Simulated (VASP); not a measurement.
# Mg2Rh (I4/mmm) in VASP: single point with LDA

Aim: the single point of Mg2Rh with LDA.

Program: VASP 6.6.1. These are calculated values, not measurements. Logs are shortened: lines on timing, memory, paths and dates and some standing lists are left out, and cuts for length are marked.

### 1 The cell of the first run

Symmetry: I4/mmm, No. 139, tetragonal system. Conventional cell: a = 3.172 Å, b = 3.172 Å, c = 10.109 Å, α = 90.00°, β = 90.00°, γ = 90.00°. Within 3.7 Å of Mg (site symmetry 4mm) lie 5 Rh at 2.67 to 3.61 Å and 9 Mg at 2.89 to 3.17 Å. Rh (site symmetry 4/mmm) has 10 Mg at 2.67 to 3.61 Å and 4 Rh at 3.17 Å within 3.7 Å.

### 2 Single point, LDA

Input file INCAR:

```
PREC = Accurate
ENCUT = 600
EDIFF = 1E-6
ISMEAR = -1
SIGMA = 0.1
LREAL = False
LASPH = True
NELM = 120
ALGO = Normal
ISIF = 2
LWAVE = False
LCHARG = True
GGA = CA
LELF = True
LVHAR = True
NBANDS = 16
GGA_COMPAT = False
```

Input file KPOINTS:

```
Automatic mesh
0
Gamma
  10 10 10
```

Input file POSCAR:

```
Mg2Rh
1.0
   -1.5859500000      1.5859500000      5.0542940000
    1.5859500000     -1.5859500000      5.0542940000
    1.5859500000      1.5859500000     -5.0542940000
Mg Rh
2 1
Direct
    0.6428180000      0.6428180000      0.0000000000
    0.3571820000      0.3571820000      0.0000000000
    0.0000000000      0.0000000000      0.0000000000
```

Potentials or basis: VASP PAW LDA potentials, release 64 (Mg, Rh_pv).

On the command line:

```sh
> cat potpaw_LDA.64/Mg/POTCAR potpaw_LDA.64/Rh_pv/POTCAR > POTCAR
> mpirun -np 1 vasp_std > vasp.out
```

OUTCAR:

```text
PREC = Accurate
   ENCUT = 600
   EDIFF = 1E-6
   ISMEAR = -1
   LREAL = False
   LASPH = True
   NELM = 120
   ISIF = 2
   GGA = CA

 ion  position               nearest neighbor table
   1  0.643  0.643  0.000-   3 2.67   3 2.67   3 2.67   3 2.67   2 2.89   2 3.12   2 3.12   2 3.12
                             2 3.12
   2  0.357  0.357  0.000-   3 2.67   3 2.67   3 2.67   3 2.67   1 2.89   1 3.12   1 3.12   1 3.12
                             1 3.12
   3  0.000  0.000  0.000-   1 2.67   1 2.67   1 2.67   2 2.67   1 2.67   2 2.67   2 2.67   2 2.67

  LATTYP: Found a body centered tetragonal cell.
 ALAT       =     3.1719000000
 C/A-ratio  =     3.1869188814

  Lattice vectors:

 A1 = (  -1.5859500000,   1.5859500000,   5.0542940000)
 A2 = (   1.5859500000,  -1.5859500000,   5.0542940000)
 A3 = (   1.5859500000,   1.5859500000,  -5.0542940000)

Analysis of symmetry for initial positions (statically):
=====================================================================
 Subroutine PRICEL returns:
 Original cell was already a primitive cell.

 Routine SETGRP: Setting up the symmetry group for a
 body centered tetragonal supercell.

 Subroutine GETGRP returns: Found 16 space group operations
 (whereof 16 operations were pure point group operations)
 out of a pool of 16 trial point group operations.

The static configuration has the point symmetry D_4h.

Analysis of symmetry for dynamics (positions and initial velocities):
=====================================================================
 Subroutine PRICEL returns:
 Original cell was already a primitive cell.

 Routine SETGRP: Setting up the symmetry group for a
 body centered tetragonal supercell.

 Subroutine GETGRP returns: Found 16 space group operations
 (whereof 16 operations were pure point group operations)
 out of a pool of 16 trial point group operations.

The dynamic configuration has the point symmetry D_4h.

 Subroutine INISYM returns: Found 16 space group operations
 (whereof 16 operations are pure point group operations),
 and found     1 'primitive' translations

----------------------------------------------------------------------------------------

                                     Primitive cell

  volume of cell :      50.8510

  direct lattice vectors                    reciprocal lattice vectors
    -1.585950000  1.585950000  5.054294000     0.000000000  0.315268451  0.098925785
     1.585950000 -1.585950000  5.054294000     0.315268451  0.000000000  0.098925785
     1.585950000  1.585950000 -5.054294000     0.315268451  0.315268451  0.000000000

  length of vectors
     5.529589736  5.529589736  5.529589736     0.330424737  0.330424737  0.445856919

  position of ions in fractional coordinates (direct lattice)
     0.642818000  0.642818000  0.000000000
     0.357182000  0.357182000  0.000000000
     0.000000000  0.000000000  0.000000000

  ion indices of the primitive-cell ions
   primitive index   ion index
                 1           1
                 2           2
                 3           3

----------------------------------------------------------------------------------------

 KPOINTS: Automatic mesh

Automatic generation of k-mesh.
 Grid dimensions read from file:
 generate k-points for:   10   10   10

 Generating k-lattice:

  Cartesian coordinates                     Fractional coordinates (reciprocal lattice)
     0.000000000  0.031526845  0.009892578     0.100000000  0.000000000  0.000000000
     0.031526845  0.000000000  0.009892578     0.000000000  0.100000000  0.000000000
     0.031526845  0.031526845  0.000000000     0.000000000  0.000000000  0.100000000

  Length of vectors
     0.033042474  0.033042474  0.044585692

  Shift w.r.t. Gamma in fractional coordinates (k-lattice)
     0.000000000  0.000000000  0.000000000

 Subroutine IBZKPT returns following result:
 ===========================================

 Found    102 irreducible k-points:

 Following reciprocal coordinates:
            Coordinates               Weight
  0.000000  0.000000  0.000000      1.000000
  0.100000 -0.000000  0.000000      8.000000
  0.200000 -0.000000  0.000000      8.000000
  0.300000  0.000000  0.000000      8.000000
  0.400000  0.000000  0.000000      8.000000
  0.500000  0.000000  0.000000      4.000000
[... 16 lines left out ...]
  0.300000  0.300000  0.000000      8.000000
  0.400000  0.300000  0.000000     16.000000
 [... further k-points ...]
   k-points           NKPTS =    102   k-points in BZ     NKDIM =    102   number of bands    NBANDS=     16
   number of dos      NEDOS =    301   number of ions     NIONS =      3
   total plane-waves  NPLWV = 110592
   dimension x,y,z NGX =    48 NGY =   48 NGZ =   48
   dimension x,y,z NGXF=    96 NGYF=   96 NGZF=   96
   ions per type =               2   1
   NGX,Y,Z   is equivalent  to a cutoff of  14.43, 14.43, 14.43 a.u.
   NGXF,Y,Z  is equivalent  to a cutoff of  28.86, 28.86, 28.86 a.u.
 SYSTEM =  unknown system
   PREC   = accura    normal or accurate (medium, high low for compatibility)
   ISTART =      0    job   : 0-new  1-cont  2-samecut
   ICHARG =      2    charge: 1-file 2-atom 10-const
   ISPIN  =      1    spin polarized calculation?
   LNONCOLLINEAR =      F non collinear calculations
   LSORBIT =      F    spin-orbit coupling
   LASPH  =      T    aspherical Exc in radial PAW
   ENCUT  =  600.0 eV  44.10 Ry    6.64 a.u.  11.04 11.04 11.04*2*pi/ulx,y,z
   NELM   =    120;   NELMIN=  2; NELMDL= -5     # of ELM steps
   EDIFF  = 0.1E-05   stopping-criterion for ELM
   LREAL  =      F    real-space projection
   EDIFFG = 0.1E-04   stopping-criterion for IOM
   NSW    =      0    number of steps for IOM
   IBRION =     -1    ionic relax: 0-MD 1-quasi-New 2-CG
   NFREE  =      0    steps in history (QN), initial steepest desc. (CG)
   ISIF   =      2    stress and relaxation
   ISYM   =      2    0-nonsym 1-usesym 2-fastsym
   POTIM  = 0.5000    time-step for ionic-motion
   TEBEG  =    0.0;   TEEND  =   0.0 temperature during run
   PSTRESS=    0.0 pullay stress
   NELECT =      19.0000    total number of electrons
   NUPDOWN=      -1.0000    fix difference up-down
   EMIN   =  10.00;   EMAX   =-10.00  energy-range for DOS
   EFERMI =   0.00;   METHOD = LEGACY
   ISMEAR =    -1;   SIGMA  =   0.10  broadening in eV -4-tet -1-fermi 0-gaus
   EFERMI_NEDOS =   21; number of points for ismear=-14 and -15
   IALGO  =     38    algorithm
   IMIX   =      4    mixing-type and parameters
     AMIX     =   0.40;   BMIX     =  1.00
     AMIX_MAG =   1.60;   BMIX_MAG =  1.00
  volume/ion in A,a.u.               =      16.95       114.39
  Fermi-wavevector in a.u.,A,eV,Ry     =   1.179124  2.228222 18.916640  1.390334
  Thomas-Fermi vector in A             =   2.315441
   LORBIT       =      0    0 simple, 1 ext, 2 COOP (PROOUT), +10 PAW based schemes
   GGA     = CA    functional components
   LHFCALC =     F    Hartree Fock is set to
   AEXX    =    0.0000 exact exchange contribution
   IVDW    =     0    specifies the selected vdW correction
   LEPSILON=     F    determine dielectric tensor
   LRPA    =     F    only Hartree local field effects (RPA)
 non-spin polarized calculation
  energy-cutoff  :      600.00
  volume of cell :       50.85
 maximum number of plane-waves:      1714
 NGX is ok and might be reduce to    48

 number of electron      19.0000001 magnetization

 Free energy of the ion-electron system (eV)
  ---------------------------------------------------
  ext. energy  EPLUGINS =         0.00000000
  ---------------------------------------------------
  free energy    TOTEN  =       -13.69573425 eV

  energy without entropy =      -13.66525584  energy(sigma->0) =      -13.68049505

 E-fermi :   5.0790     XC(G=0): -10.7178

 val. band max:        5.0553284680   @ k =  -0.2000   0.2000   0.2000
 cond. band min:       5.0935439583   @ k =   0.4000   0.2000   0.0000
 fundamental gap:      0.0382154903
 Fermi energy:         5.0789847945

 k-point     1 :       0.0000    0.0000    0.0000
  band No.  band energies     occupation
      1     -40.2135      2.00000
      2     -40.2135      2.00000
      3     -40.2021      2.00000
      4      -2.0886      2.00000
      5       1.4995      2.00000
      6       2.1471      2.00000
[... 8 lines left out ...]
     15      14.2336      0.00000
     16      14.2336      0.00000

 k-point     2 :       0.1000   -0.0000    0.0000
  band No.  band energies     occupation
      1     -40.2204      2.00000
      2     -40.2130      2.00000
      3     -40.2015      2.00000
      4      -1.9104      2.00000
      5       1.5926      2.00000
      6       2.2196      2.00000
[... 8 lines left out ...]
     15      14.2935      0.00000
     16      14.4976      0.00000

 k-point     3 :       0.2000   -0.0000    0.0000
  band No.  band energies     occupation
      1     -40.2383      2.00000
      2     -40.2116      2.00000
      3     -40.1998      2.00000
      4      -1.3888      2.00000
      5       1.8049      2.00000
      6       2.4411      2.00000
[... 8 lines left out ...]
     15      14.7132      0.00000
     16      15.2996      0.00000

 k-point     4 :       0.3000    0.0000    0.0000
  band No.  band energies     occupation
      1     -40.2604      2.00000
      2     -40.2099      2.00000
      3     -40.1978      2.00000
      4      -0.5676      2.00000
      5       1.9495      2.00000
      6       2.5025      2.00000
[... 8 lines left out ...]
     15      15.2617      0.00000
     16      15.5782      0.00000

 k-point     5 :       0.4000    0.0000    0.0000
  band No.  band energies     occupation
      1     -40.2782      2.00000
      2     -40.2085      2.00000
      3     -40.1961      2.00000
      4       0.4399      2.00000
      5       1.9105      2.00000
      6       2.4283      2.00000
[... 8 lines left out ...]
     15      15.2292      0.00000
     16      15.5808      0.00000

 k-point     6 :       0.5000    0.0000    0.0000
  band No.  band energies     occupation
      1     -40.2850      2.00000
      2     -40.2079      2.00000
      3     -40.1955      2.00000
      4       1.1171      2.00000
      5       1.9002      2.00000
      6       2.2560      2.00000
[... 8 lines left out ...]
     15      15.4555      0.00000
     16      15.7170      0.00000
[... 267 lines left out ...]
 k-point    21 :      -0.3000    0.2000    0.0000
  band No.  band energies     occupation
      1     -40.2581      2.00000
      2     -40.2343      2.00000
      3     -40.1956      2.00000
      4      -0.0977      2.00000
      5       2.4686      2.00000
      6       2.6596      2.00000
[... 8 lines left out ...]
     15      12.3421      0.00000
     16      15.0279      0.00000

 k-point    22 :      -0.2000    0.2000    0.0000
  band No.  band energies     occupation
      1     -40.2366      2.00000
      2     -40.2358      2.00000
      3     -40.1976      2.00000
      4      -0.8309      2.00000
      5       2.3390      2.00000
      6       2.7269      2.00000
[... 8 lines left out ...]
     15      11.7450      0.00000
     16      16.6704      0.00000

 k-point    23 :       0.3000    0.3000    0.0000
  band No.  band energies     occupation
      1     -40.2564      2.00000
      2     -40.2557      2.00000
      3     -40.1937      2.00000
      4       0.9142      2.00000
      5       1.9785      2.00000
      6       2.9425      2.00000
[... 8 lines left out ...]
     15      12.4470      0.00000
     16      13.8381      0.00000

 k-point    24 :       0.4000    0.3000    0.0000
  band No.  band energies     occupation
      1     -40.2736      2.00000
      2     -40.2544      2.00000
      3     -40.1921      2.00000
      4       1.4790      2.00000
      5       1.9314      2.00000
      6       2.8432      2.00000
[... 8 lines left out ...]
     15      13.1346      0.00000
     16      13.3990      0.00000

 [... further k-points ...]

------------------------ aborting loop because EDIFF is reached ----------------------------------------

  FORCE on cell =-STRESS in cart. coord.  units (eV):
  Direction    XX          YY          ZZ          XY          YZ          ZX
  --------------------------------------------------------------------------------------
  -------------------------------------------------------------------------------------
  Total       -1.4635925     -1.4635925     -1.3230020      0.0000000      0.0000000      0.0000000
  in kB      -46.1138383    -46.1138383    -41.6842127      0.0000000      0.0000000      0.0000000
  external PRESSURE =     -44.6372965 kB  Pullay stress =       0.0000000 kB

 VOLUME and BASIS-vectors are now :
 -----------------------------------------------------------------------------
  energy-cutoff  :      600.00
  volume of cell :       50.85
      direct lattice vectors                 reciprocal lattice vectors
    -1.585950000  1.585950000  5.054294000     0.000000000  0.315268451  0.098925785
     1.585950000 -1.585950000  5.054294000     0.315268451  0.000000000  0.098925785
     1.585950000  1.585950000 -5.054294000     0.315268451  0.315268451  0.000000000

 POSITION                                       TOTAL-FORCE (eV/Angst)
 -----------------------------------------------------------------------------------
      0.00000      0.00000      6.49798        -0.000000     -0.000000     -0.162134
      0.00000      0.00000      3.61061         0.000000      0.000000      0.162134
      0.00000      0.00000      0.00000         0.000000      0.000000      0.000000
 -----------------------------------------------------------------------------------
    total drift:                               -0.000000      0.000000      0.000000

  FREE ENERGIE OF THE ION-ELECTRON SYSTEM (eV)
  ---------------------------------------------------
  free  energy   TOTEN  =       -13.6957342516 eV

  energy  without entropy=      -13.6652558445  energy(sigma->0) =      -13.68049505
```

Run time: 3 min. Hardware: 1 thread of Intel Xeon (Emerald Rapids), shared host; peak memory 0.32 GiB.

Results:

| Quantity | Value |
| --- | --- |
| Free energy | -13.6957 eV |
| Pressure | -4.5 GPa |
| Largest force | 0.162 eV/Å |
| Band gap on the k mesh | zero (an odd number of electrons rules out a gap without spin polarisation) |

Forces on the atoms (eV/Å):
```
Mg   0.000  0.000 -0.162
Mg   0.000  0.000  0.162
Rh   0.000  0.000  0.000
```

Caveat: the cell stands under tension.

The gap in the log of VASP goes by the Fermi energy; the results here count the filled bands.